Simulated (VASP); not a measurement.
# TiSi18N24 (a cell with a defect) in VASP: further runs

TiSi18N24 (a cell with a defect) is run at these levels: PBE; tasks: single point.

Everything below comes from runs of VASP 6.6.1. Logs are shortened: lines on timing, memory, paths and dates and some standing lists are left out, and cuts for length are marked.

## (1) The cell of the first run

The cell holds a defect, 43 atoms: a = 7.663 Å, b = 7.663 Å, c = 8.778 Å, α = 90.00°, β = 90.00°, γ = 120.00°.

## (2) Single point, PBE

Contents of INCAR:

```
SYSTEM = TiSi18N24
ALGO = Normal
EDIFF = 1E-6
ENCUT = 520
GGA = PE
GGA_COMPAT = .FALSE.
ISIF = 2
ISMEAR = -1
ISYM = -1
LASPH = .TRUE.
LCHARG = .FALSE.
LREAL = Auto
LWAVE = .FALSE.
NBANDS = 129
NELM = 120
PREC = Accurate
SIGMA = 0.01
```

Contents of KPOINTS:

```
explicit points
1
Reciprocal
  0.25000000   0.25000000   0.25000000 1
```

Contents of POSCAR:

```
TiSi18N24
1.0
    7.6633883300      0.0000000000      0.0000000000
   -3.8316941700      6.6366889800      0.0000000000
    0.0000000000      0.0000000000      8.7784169900
Si N Ti
18 24 1
Direct
    0.2300792962      0.8223819161      0.2484402373
    0.4057260219      0.2305622585      0.0827847436
    0.8238304998      0.5907718460      0.0835610795
    0.1757351953      0.4062631243      0.2482607061
    0.5917897000      0.7681514103      0.2488865592
    0.7663204576      0.1732722452      0.0834664155
    0.2303170229      0.8264732635      0.5868256208
    0.4019740864      0.2297888306      0.4152902516
    0.8269417582      0.5952664065      0.4154794656
    0.1710479128      0.4017983980      0.5869920517
    0.5961126354      0.7673056573      0.5871974418
    0.7677017304      0.1705046000      0.4156535289
    0.2316529158      0.8238025040      0.9189865336
    0.4061850526      0.2289341876      0.7535702630
    0.8222760268      0.5908019815      0.7542109252
    0.1741629721      0.4063107384      0.9188984767
    0.5922609073      0.7664986284      0.9196806223
    0.7678993520      0.1746926824      0.7540351532
    0.3326847934      0.6656676263      0.2503832983
    0.6650716042      0.3314202318      0.0819454123
    0.9690247321      0.6607510180      0.2477494521
    0.2964047812      0.9689982489      0.0841616434
    0.6709281106      0.6999101531      0.0851838094
    0.3346092463      0.3047115823      0.2470691473
    0.0292320145      0.3272151229      0.0841896666
    0.6919978473      0.0279989013      0.2479138326
    0.3330144425      0.6656807353      0.5847016616
    0.6650242616      0.3313670426      0.4177671218
    0.9651253679      0.6740064230      0.5867424623
    0.2876183468      0.9654395466      0.4156374668
    0.6752196852      0.7078199708      0.4158224660
    0.3227405522      0.2892232868      0.5866243317
    0.0328854238      0.3230619977      0.4157332699
    0.7102946372      0.0316151624      0.5868783638
    0.3329141569      0.6656709412      0.9204988791
    0.6652898889      0.3314042600      0.7520392353
    0.9687658662      0.6698329564      0.9182772941
    0.3058824240      0.9690564104      0.7545167890
    0.6633966041      0.6923493046      0.7554275455
    0.3270804665      0.2971953343      0.9172755189
    0.0289779436      0.3363160466      0.7547077118
    0.7015478615      0.0280689664      0.9183022416
   -0.0011030513     -0.0015040633      0.5012221457
```

Potentials or basis: VASP PAW PBE potentials, release 64 (Si, N, Ti_sv).

The run is started by

```bash
$ cat potpaw_PBE.64/Si/POTCAR potpaw_PBE.64/N/POTCAR potpaw_PBE.64/Ti_sv/POTCAR > POTCAR
$ mpirun -np 1 vasp_std > vasp.out
```

OUTCAR:

```text
SYSTEM = TiSi18N24
   EDIFF = 1E-6
   ENCUT = 520
   GGA = PE
   ISIF = 2
   ISMEAR = -1
   ISYM = -1
   LASPH = .TRUE.
   LREAL = Auto
   NELM = 120
   PREC = Accurate

 ion  position               nearest neighbor table
   1  0.230  0.822  0.248-  19 1.73  22 1.74  21 1.75  30 1.75  13 2.89   7 2.97   5 3.00   4 3.00
                             9 3.06   3 3.07   2 3.08   8 3.08
   2  0.406  0.231  0.083-  24 1.73  20 1.74  22 1.74  40 1.74  14 2.89   8 2.92   3 3.01   6 3.01
                             4 3.07  13 3.07  16 3.07   1 3.08
   3  0.824  0.591  0.084-  21 1.73  20 1.74  37 1.74  23 1.75  15 2.89   9 2.91   6 3.00   2 3.01
                             1 3.07  17 3.07  13 3.08   5 3.09
   4  0.176  0.406  0.248-  19 1.73  25 1.74  24 1.74  33 1.75  16 2.89  10 2.97   1 3.00   5 3.00
                             8 3.05   2 3.07   6 3.09  12 3.09
   5  0.592  0.768  0.249-  19 1.73  23 1.74  26 1.74  31 1.75  17 2.89  11 2.97   1 3.00   4 3.00
                            12 3.05   6 3.06   9 3.09   3 3.09
   6  0.766  0.173  0.083-  20 1.74  26 1.74  42 1.74  25 1.75  18 2.89  12 2.92   3 3.00   2 3.01
                             5 3.06  17 3.07  16 3.08   4 3.09
   7  0.230  0.826  0.587-  38 1.75  27 1.76  30 1.77  29 1.77  43 2.79  13 2.92   1 2.97  14 3.05
                            10 3.05  11 3.06   9 3.08   8 3.08  15 3.09
   8  0.402  0.230  0.415-  24 1.75  30 1.76  28 1.76  32 1.76  43 2.79   2 2.92  14 2.97   9 3.05
                             4 3.05  12 3.06  10 3.08   7 3.08   1 3.08
   9  0.827  0.595  0.415-  21 1.75  31 1.76  29 1.76  28 1.77  43 2.79   3 2.91  15 2.97  12 3.05
                             8 3.05   1 3.06  11 3.08   7 3.08   5 3.09
  10  0.171  0.402  0.587-  41 1.75  32 1.76  33 1.76  27 1.77  43 2.79  16 2.91   4 2.97   7 3.05
                            11 3.05  18 3.06   8 3.08  12 3.08  14 3.09
  11  0.596  0.767  0.587-  39 1.75  34 1.76  27 1.76  31 1.76  43 2.79  17 2.92   5 2.97  15 3.05
                            10 3.05   7 3.06   9 3.08  12 3.08  18 3.08
  12  0.768  0.171  0.416-  26 1.75  28 1.76  34 1.77  33 1.77  43 2.79   6 2.92  18 2.97   5 3.05
                             9 3.05   8 3.06  10 3.08  11 3.08   4 3.09
  13  0.232  0.824  0.919-  35 1.74  38 1.74  22 1.74  37 1.75   1 2.89   7 2.92  16 3.00  17 3.01
                            14 3.06   2 3.07   3 3.08  15 3.09
  14  0.406  0.229  0.754-  36 1.73  40 1.74  38 1.74  32 1.75   2 2.89   8 2.97  18 3.00  15 3.00
                             7 3.05  13 3.06  10 3.09  16 3.09
  15  0.822  0.591  0.754-  36 1.73  37 1.74  39 1.74  29 1.75   3 2.89   9 2.97  18 3.00  14 3.00
                            11 3.05  17 3.07  13 3.09   7 3.09
  16  0.174  0.406  0.919-  41 1.73  35 1.74  25 1.74  40 1.75   4 2.89  10 2.91  13 3.00  17 3.01
                            18 3.07   2 3.07   6 3.08  14 3.09
  17  0.592  0.766  0.920-  39 1.73  35 1.74  42 1.74  23 1.74   5 2.89  11 2.92  16 3.01  13 3.01
                            15 3.07   6 3.07   3 3.07  18 3.08
  18  0.768  0.175  0.754-  36 1.73  42 1.74  41 1.75  34 1.75   6 2.89  12 2.97  14 3.00  15 3.00
                            10 3.06  16 3.07  17 3.08  11 3.08
  19  0.333  0.666  0.250-   5 1.73   1 1.73   4 1.73
  20  0.665  0.331  0.082-   2 1.74   6 1.74   3 1.74
  21  0.969  0.661  0.248-   3 1.73   1 1.75   9 1.75
  22  0.296  0.969  0.084-   1 1.74  13 1.74   2 1.74
  23  0.671  0.700  0.085-   5 1.74  17 1.74   3 1.75
  24  0.335  0.305  0.247-   2 1.73   4 1.74   8 1.75
[... 16 lines left out ...]
  41  0.029  0.336  0.755-  16 1.73  10 1.75  18 1.75
  42  0.702  0.028  0.918-  18 1.74   6 1.74  17 1.74
  43  0.999  0.998  0.501-  11 2.79  12 2.79   8 2.79   9 2.79  10 2.79   7 2.79

IMPORTANT INFORMATION: All symmetrisations will be switched off!
NOSYMM: (Re-)initialisation of all symmetry stuff for point group C_1.

----------------------------------------------------------------------------------------

                                     Primitive cell

  volume of cell :     446.4661

[... 40 lines left out ...]
   TEBEG  =    0.0;   TEEND  =   0.0 temperature during run
   PSTRESS=    0.0 pullay stress
   NELECT =     204.0000    total number of electrons
   NUPDOWN=      -1.0000    fix difference up-down
   EMIN   =  10.00;   EMAX   =-10.00  energy-range for DOS
   EFERMI =   0.00;   METHOD = LEGACY
   ISMEAR =    -1;   SIGMA  =   0.01  broadening in eV -4-tet -1-fermi 0-gaus
   EFERMI_NEDOS =   21; number of points for ismear=-14 and -15
   IALGO  =     38    algorithm
   IMIX   =      4    mixing-type and parameters
     AMIX     =   0.40;   BMIX     =  1.00
     AMIX_MAG =   1.60;   BMIX_MAG =  1.00
  volume/ion in A,a.u.               =      10.38        70.07
  Fermi-wavevector in a.u.,A,eV,Ry     =   1.260923  2.382800 21.632283  1.589928
  Thomas-Fermi vector in A             =   2.394409
   LORBIT       =      0    0 simple, 1 ext, 2 COOP (PROOUT), +10 PAW based schemes
   GGA     = PE    functional components
   LHFCALC =     F    Hartree Fock is set to
   AEXX    =    0.0000 exact exchange contribution
   IVDW    =     0    specifies the selected vdW correction
   LEPSILON=     F    determine dielectric tensor
   LRPA    =     F    only Hartree local field effects (RPA)
 non-spin polarized calculation
  energy-cutoff  :      520.00
  volume of cell :      446.47
 maximum number of plane-waves:     12026
 NGX is ok and might be reduce to    56
   NGX = 29   NGY = 29   NGZ = 33

 number of electron     203.9999994 magnetization

 Free energy of the ion-electron system (eV)
  ---------------------------------------------------
  ext. energy  EPLUGINS =         0.00000000
  ---------------------------------------------------
  free energy    TOTEN  =      -346.73763204 eV

  energy without entropy =     -346.73763204  energy(sigma->0) =     -346.73763204

 E-fermi :  10.6772     XC(G=0): -10.9794

 val. band max:       10.3987621254   @ k =   0.2500   0.2500   0.2500
 cond. band min:      10.9187325792   @ k =   0.2500   0.2500   0.2500
 fundamental gap:      0.5199704538
 Fermi energy:        10.6772104516

 k-point     1 :       0.2500    0.2500    0.2500
  band No.  band energies     occupation
      1     -46.0087      2.00000
      2     -22.5623      2.00000
      3     -22.3705      2.00000
      4     -22.3460      2.00000
      5     -10.6514      2.00000
      6     -10.1900      2.00000
[... 106 lines left out ...]
    113      12.5930      0.00000
    114      12.6361      0.00000
 [bands above 114 left out]

------------------------ aborting loop because EDIFF is reached ----------------------------------------

  FORCE on cell =-STRESS in cart. coord.  units (eV):
  Direction    XX          YY          ZZ          XY          YZ          ZX
  --------------------------------------------------------------------------------------
  -------------------------------------------------------------------------------------
  Total       -0.4792968      0.3409371     16.2140093      0.5610118      0.4327578      0.1014454
  in kB       -1.7199926      1.2234786     58.1851950      2.0132330      1.5529840      0.3640444
  external PRESSURE =      19.2295603 kB  Pullay stress =       0.0000000 kB

 VOLUME and BASIS-vectors are now :
 -----------------------------------------------------------------------------
  energy-cutoff  :      520.00
  volume of cell :      446.47
      direct lattice vectors                 reciprocal lattice vectors
     7.663388330  0.000000000  0.000000000     0.130490582  0.075338772  0.000000000
    -3.831694170  6.636688980  0.000000000     0.000000000  0.150677545  0.000000000
     0.000000000  0.000000000  8.778416990     0.000000000  0.000000000  0.113915755

 POSITION                                       TOTAL-FORCE (eV/Angst)
 -----------------------------------------------------------------------------------
     -1.38793      5.45789      2.18091        -0.000585     -0.002609      0.001124
      2.22579      1.53017      0.72672         0.000900     -0.005443      0.005295
      4.04968      3.92077      0.73353        -0.005589      0.001567      0.005709
     -0.20995      2.69624      2.17934         0.000576      0.001066      0.001514
      1.59179      5.09798      2.18483        -0.001165      0.002308     -0.001162
      5.20869      1.14995      0.73270         0.004816      0.006122      0.002923
[... 35 lines left out ...]
      5.26868      0.18628      8.06124         0.002225     -0.004156      0.000824
      3.82900      6.62671      4.39994         0.002601     -0.006280      0.021906
 -----------------------------------------------------------------------------------
    total drift:                               -0.001642     -0.012125      0.024143

  FREE ENERGIE OF THE ION-ELECTRON SYSTEM (eV)
  ---------------------------------------------------
  free  energy   TOTEN  =      -346.7376320426 eV

  energy  without entropy=     -346.7376320426  energy(sigma->0) =     -346.73763204
```

It took 3.4 min on 1 thread of Intel Xeon Platinum 8259CL at 2.50GHz (Skylake/Cascade Lake), shared host; peak memory 0.55 GiB.

Results:

```
Free energy   : -346.7376 eV
Pressure      : 1.9 GPa
Largest force : 0.023 eV/Å
```

Forces in eV/Å, atoms in the order of the input:
```
Si  -0.001 -0.003  0.001
Si   0.001 -0.005  0.005
Si  -0.006  0.002  0.006
Si   0.001  0.001  0.002
Si  -0.001  0.002 -0.001
Si   0.005  0.006  0.003
Si  -0.002  0.000 -0.002
Si   0.001 -0.007 -0.001
Si  -0.001  0.000 -0.001
Si   0.001 -0.002 -0.004
Si  -0.003  0.004 -0.001
Si   0.000  0.002 -0.002
Si  -0.004 -0.003 -0.003
Si   0.003 -0.004 -0.001
Si  -0.005 -0.003 -0.002
Si   0.004 -0.001 -0.003
Si  -0.003  0.009 -0.007
Si   0.001  0.005 -0.001
N    0.001  0.001  0.001
N    0.001 -0.001 -0.001
N   -0.002  0.003 -0.001
N   -0.002  0.006 -0.002
N    0.006 -0.001  0.001
N   -0.001  0.000 -0.003
N   -0.004 -0.004 -0.002
N    0.004 -0.001  0.000
N    0.000  0.001  0.002
N    0.001  0.000 -0.003
N    0.003 -0.002 -0.001
N    0.004  0.003 -0.002
N   -0.001 -0.005 -0.002
N    0.001  0.005  0.000
N   -0.003  0.002 -0.002
N   -0.002 -0.001 -0.002
N    0.000  0.000  0.000
N    0.000  0.000  0.001
N    0.003  0.004  0.002
N   -0.002  0.005  0.002
N    0.002 -0.001  0.001
N   -0.004  0.000 -0.001
N   -0.002 -0.004  0.003
N    0.002 -0.004  0.001
Ti   0.003 -0.006  0.022
```

Stress tensor (GPa, compression positive):
```
-0.17  0.20  0.04
 0.20  0.12  0.16
 0.04  0.16  5.82
```

[end of part 1 of 2]
